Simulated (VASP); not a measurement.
# P (R-3m) in VASP: single point with PBEsol

Aim: the single point of P with PBEsol.

Program: VASP 6.6.1. These are calculated values, not measurements. Logs are shortened: lines on timing, memory, paths and dates and some standing lists are left out, and cuts for length are marked.

### Step 1. The cell of the first run

Symmetry: R-3m, No. 166, trigonal system. The conventional cell has a = 3.451 Å, b = 3.451 Å, c = 9.389 Å, α = 90.00°, β = 90.00°, γ = 120.00°. Within 3.0 Å of P (site symmetry 3m) lie 6 P at 2.29 to 2.82 Å.

### Step 2. Single point, PBEsol

INCAR

```
SYSTEM = P
ALGO = Normal ; EDIFF = 1E-6
ENCUT = 500 ; GGA = PS
GGA_COMPAT = .False. ; ISIF = 2
ISMEAR = -1 ; LASPH = .True.
LCHARG = .True. ; LELF = .True.
LREAL = .False. ; LVHAR = .True.
LWAVE = .False. ; NBANDS = 12
NELM = 120 ; PREC = Accurate
SIGMA = 0.1
```

KPOINTS

```
k-points
0
Gamma
  2 2 2
  0 0 0
```

POSCAR

```
P
1.0
    3.7102200000      0.0000000000      0.0000000000
    2.1048557821      3.0553747045      0.0000000000
    2.1048557821      1.1059396909      2.8481945132
P
2
Direct
    0.2270800000      0.2270800000      0.2270800000
    0.7729200000      0.7729200000      0.7729200000
```

Potentials or basis: VASP PAW PBE potentials, release 64 (P).

The run is started by

```bash
> cat potpaw_PBE.64/P/POTCAR > POTCAR
> mpirun -np 1 vasp_std > vasp.out
```

OUTCAR:

```text
SYSTEM = P
   EDIFF = 1E-6
   ENCUT = 500
   GGA = PS
   ISIF = 2
   ISMEAR = -1
   LASPH = .True.
   LREAL = .False.
   NELM = 120
   PREC = Accurate

 ion  position               nearest neighbor table
   1  0.227  0.227  0.227-   2 2.29   2 2.29   2 2.29   2 2.82   2 2.82   2 2.82
   2  0.773  0.773  0.773-   1 2.29   1 2.29   1 2.29   1 2.82   1 2.82   1 2.82

  LATTYP: Found a trigonal (rhomboedric) cell.
 ALAT       =     3.7102200000
 COS(alpha) =     0.5673129308

  Lattice vectors:

 A1 = (   3.7102200000,   0.0000000000,   0.0000000000)
 A2 = (   2.1048557821,   3.0553747045,   0.0000000000)
 A3 = (   2.1048557821,   1.1059396909,   2.8481945132)

Analysis of symmetry for initial positions (statically):
=====================================================================
 Subroutine PRICEL returns:
 Original cell was already a primitive cell.

 Routine SETGRP: Setting up the symmetry group for a
 trigonal (rhombohedral) supercell.

 Subroutine GETGRP returns: Found 12 space group operations
 (whereof 12 operations were pure point group operations)
 out of a pool of 12 trial point group operations.

The static configuration has the point symmetry D_3d.

Analysis of symmetry for dynamics (positions and initial velocities):
=====================================================================
 Subroutine PRICEL returns:
 Original cell was already a primitive cell.

 Routine SETGRP: Setting up the symmetry group for a
 trigonal (rhombohedral) supercell.

 Subroutine GETGRP returns: Found 12 space group operations
 (whereof 12 operations were pure point group operations)
 out of a pool of 12 trial point group operations.

The dynamic configuration has the point symmetry D_3d.

 Subroutine INISYM returns: Found 12 space group operations
 (whereof 12 operations are pure point group operations),
 and found     1 'primitive' translations

----------------------------------------------------------------------------------------

                                     Primitive cell

  volume of cell :      32.2875

  direct lattice vectors                    reciprocal lattice vectors
     3.710220000  0.000000000  0.000000000     0.269525796 -0.185677040 -0.127085886
     2.104855782  3.055374705  0.000000000     0.000000000  0.327292099 -0.127085886
     2.104855782  1.105939691  2.848194513     0.000000000  0.000000000  0.351099616

  length of vectors
     3.710220000  3.710220000  3.710220000     0.351099616  0.351099616  0.351099616

  position of ions in fractional coordinates (direct lattice)
     0.227080000  0.227080000  0.227080000
     0.772920000  0.772920000  0.772920000

  ion indices of the primitive-cell ions
   primitive index   ion index
                 1           1
                 2           2

----------------------------------------------------------------------------------------

 KPOINTS: k-points

Automatic generation of k-mesh.
 Grid dimensions read from file:
 generate k-points for:    2    2    2

 Generating k-lattice:

  Cartesian coordinates                     Fractional coordinates (reciprocal lattice)
     0.134762898 -0.092838520 -0.063542943     0.500000000  0.000000000  0.000000000
     0.000000000  0.163646049 -0.063542943     0.000000000  0.500000000  0.000000000
     0.000000000  0.000000000  0.175549808     0.000000000  0.000000000  0.500000000

  Length of vectors
     0.175549808  0.175549808  0.175549808

  Shift w.r.t. Gamma in fractional coordinates (k-lattice)
     0.000000000  0.000000000  0.000000000

 Subroutine IBZKPT returns following result:
 ===========================================

 Found      4 irreducible k-points:

 Following reciprocal coordinates:
            Coordinates               Weight
  0.000000  0.000000  0.000000      1.000000
  0.500000  0.000000 -0.000000      3.000000
  0.500000  0.500000  0.000000      3.000000
  0.500000  0.500000  0.500000      1.000000
   k-points           NKPTS =      4   k-points in BZ     NKDIM =      4   number of bands    NBANDS=     12
   number of dos      NEDOS =    301   number of ions     NIONS =      2
   total plane-waves  NPLWV =  21952
   dimension x,y,z NGX =    28 NGY =   28 NGZ =   28
   dimension x,y,z NGXF=    56 NGYF=   56 NGZF=   56
   ions per type =               2
   NGX,Y,Z   is equivalent  to a cutoff of  12.55, 12.55, 12.55 a.u.
   NGXF,Y,Z  is equivalent  to a cutoff of  25.09, 25.09, 25.09 a.u.
 SYSTEM =  P
   PREC   = accura    normal or accurate (medium, high low for compatibility)
   ISTART =      0    job   : 0-new  1-cont  2-samecut
   ICHARG =      2    charge: 1-file 2-atom 10-const
   ISPIN  =      1    spin polarized calculation?
   LNONCOLLINEAR =      F non collinear calculations
   LSORBIT =      F    spin-orbit coupling
   LASPH  =      T    aspherical Exc in radial PAW
   ENCUT  =  500.0 eV  36.75 Ry    6.06 a.u.   6.76  6.76  6.76*2*pi/ulx,y,z
   NELM   =    120;   NELMIN=  2; NELMDL= -5     # of ELM steps
   EDIFF  = 0.1E-05   stopping-criterion for ELM
   LREAL  =      F    real-space projection
[... 7 lines left out ...]
   TEBEG  =    0.0;   TEEND  =   0.0 temperature during run
   PSTRESS=    0.0 pullay stress
   NELECT =      10.0000    total number of electrons
   NUPDOWN=      -1.0000    fix difference up-down
   EMIN   =  10.00;   EMAX   =-10.00  energy-range for DOS
   EFERMI =   0.00;   METHOD = LEGACY
   ISMEAR =    -1;   SIGMA  =   0.10  broadening in eV -4-tet -1-fermi 0-gaus
   EFERMI_NEDOS =   21; number of points for ismear=-14 and -15
   IALGO  =     38    algorithm
   IMIX   =      4    mixing-type and parameters
     AMIX     =   0.40;   BMIX     =  1.00
     AMIX_MAG =   1.60;   BMIX_MAG =  1.00
  volume/ion in A,a.u.               =      16.14       108.94
  Fermi-wavevector in a.u.,A,eV,Ry     =   1.107636  2.093128 16.692397  1.226857
  Thomas-Fermi vector in A             =   2.244152
   LORBIT       =      0    0 simple, 1 ext, 2 COOP (PROOUT), +10 PAW based schemes
   GGA     = PS    functional components
   LHFCALC =     F    Hartree Fock is set to
   AEXX    =    0.0000 exact exchange contribution
   IVDW    =     0    specifies the selected vdW correction
   LEPSILON=     F    determine dielectric tensor
   LRPA    =     F    only Hartree local field effects (RPA)
 non-spin polarized calculation
  energy-cutoff  :      500.00
  volume of cell :       32.29
 maximum number of plane-waves:       834
 NGX is ok and might be reduce to    28

 number of electron      10.0000000 magnetization

 Free energy of the ion-electron system (eV)
  ---------------------------------------------------
  ext. energy  EPLUGINS =         0.00000000
  ---------------------------------------------------
  free energy    TOTEN  =        -9.23775649 eV

  energy without entropy =       -9.15351600  energy(sigma->0) =       -9.19563624

 E-fermi :   8.6739     XC(G=0): -10.8055

 val. band max:        8.2850515418   @ k =   0.5000   0.0000  -0.0000
 cond. band min:       8.8095656896   @ k =   0.5000   0.0000  -0.0000
 fundamental gap:      0.5245141478
 Fermi energy:         8.6739245508

 k-point     1 :       0.0000    0.0000    0.0000
  band No.  band energies     occupation
      1      -7.4895      2.00000
      2       5.4310      2.00000
      3       5.8600      2.00000
      4       6.1998      2.00000
      5       6.1998      2.00000
      6      10.3989      0.00000
      7      11.6706      0.00000
      8      11.6706      0.00000
      9      14.7016      0.00000
     10      14.7016      0.00000
     11      16.0580      0.00000
     12      16.1072      0.00000

 k-point     2 :       0.5000    0.0000   -0.0000
  band No.  band energies     occupation
      1      -4.0030      2.00000
      2      -2.8945      2.00000
      3       5.2489      2.00000
      4       5.6300      2.00000
      5       8.2851      1.95988
      6       8.8096      0.40965
      7       9.1009      0.02759
      8       9.4635      0.00074
      9      17.7254      0.00000
     10      18.6957      0.00000
     11      20.7123      0.00000
     12      20.7669      0.00000

 k-point     3 :       0.5000    0.5000    0.0000
  band No.  band energies     occupation
      1      -3.7431      2.00000
      2      -0.9792      2.00000
      3       2.1250      2.00000
      4       3.5627      2.00000
      5       3.6241      2.00000
      6       9.0002      0.07374
      7      15.1475      0.00000
      8      16.4944      0.00000
      9      17.3787      0.00000
     10      18.0149      0.00000
     11      21.7812      0.00000
     12      22.0295      0.00000

 k-point     4 :       0.5000    0.5000    0.5000
  band No.  band energies     occupation
      1      -5.4788      2.00000
      2      -1.9899      2.00000
      3       6.2853      2.00000
      4       6.2853      2.00000
      5       8.8520      0.28850
      6       8.8520      0.28850
      7       9.2231      0.00821
      8      11.2820      0.00000
      9      17.6453      0.00000
     10      18.4268      0.00000
     11      18.4268      0.00000
     12      21.2690      0.00000

------------------------ aborting loop because EDIFF is reached ----------------------------------------

  FORCE on cell =-STRESS in cart. coord.  units (eV):
  Direction    XX          YY          ZZ          XY          YZ          ZX
  --------------------------------------------------------------------------------------
  -------------------------------------------------------------------------------------
  Total        2.6662766      0.6487957      0.2398539      1.4642713      0.5265866      1.0022145
  in kB      132.3067463     32.1947295     11.9020984     72.6604944     26.1304305     49.7321764
  external PRESSURE =      58.8011914 kB  Pullay stress =       0.0000000 kB

 VOLUME and BASIS-vectors are now :
 -----------------------------------------------------------------------------
  energy-cutoff  :      500.00
  volume of cell :       32.29
      direct lattice vectors                 reciprocal lattice vectors
     3.710220000  0.000000000  0.000000000     0.269525796 -0.185677040 -0.127085886
     2.104855782  3.055374705  0.000000000     0.000000000  0.327292099 -0.127085886
     2.104855782  1.105939691  2.848194513     0.000000000  0.000000000  0.351099616

 POSITION                                       TOTAL-FORCE (eV/Angst)
 -----------------------------------------------------------------------------------
      1.79846      0.94495      0.64677         0.242073      0.127191      0.087055
      6.12147      3.21636      2.20143        -0.242073     -0.127191     -0.087055
 -----------------------------------------------------------------------------------
    total drift:                               -0.000000     -0.000000     -0.000000

  FREE ENERGIE OF THE ION-ELECTRON SYSTEM (eV)
  ---------------------------------------------------
  free  energy   TOTEN  =        -9.2377564887 eV

  energy  without entropy=       -9.1535159997  energy(sigma->0) =       -9.19563624
```

Run time: 6.2 s. Hardware: 1 thread of Intel Xeon (Emerald Rapids), shared host; peak memory 0.14 GiB.

What came out:

```yaml
Free_energy: -9.2378 eV
Pressure: 5.9 GPa
Largest_force: 0.287 eV/Å
Band_gap_on_the_k_mesh: zero (bands 5 and 6 overlap by 0.04 eV)
```

Forces in eV/Å, atoms in the order of the input:
```
P    0.242  0.127  0.087
P   -0.242 -0.127 -0.087
```

Levels at points of the mesh, in eV from the Fermi level:
```tsv
k point	band 2	band 3	band 4	band 5	band 6	band 7	band 8	band 9
(0.00, 0.00, 0.00)	-3.24	-2.81	-2.47	-2.47	1.72	3.00	3.00	6.03
(0.50, 0.00, 0.00)	-11.57	-3.43	-3.04	-0.39	0.14	0.43	0.79	9.05
(0.50, 0.50, 0.00)	-9.65	-6.55	-5.11	-5.05	0.33	6.47	7.82	8.70
(0.50, 0.50, 0.50)	-10.66	-2.39	-2.39	0.18	0.18	0.55	2.61	8.97
```

Caveat: the k points lie up to 1.10 Å⁻¹ apart, too coarse for converged energies, forces and pressures; the PAW data sets were made with another functional, which shifts forces and pressure a little.

The gap in the log of VASP goes by the Fermi energy; the results here count the filled bands.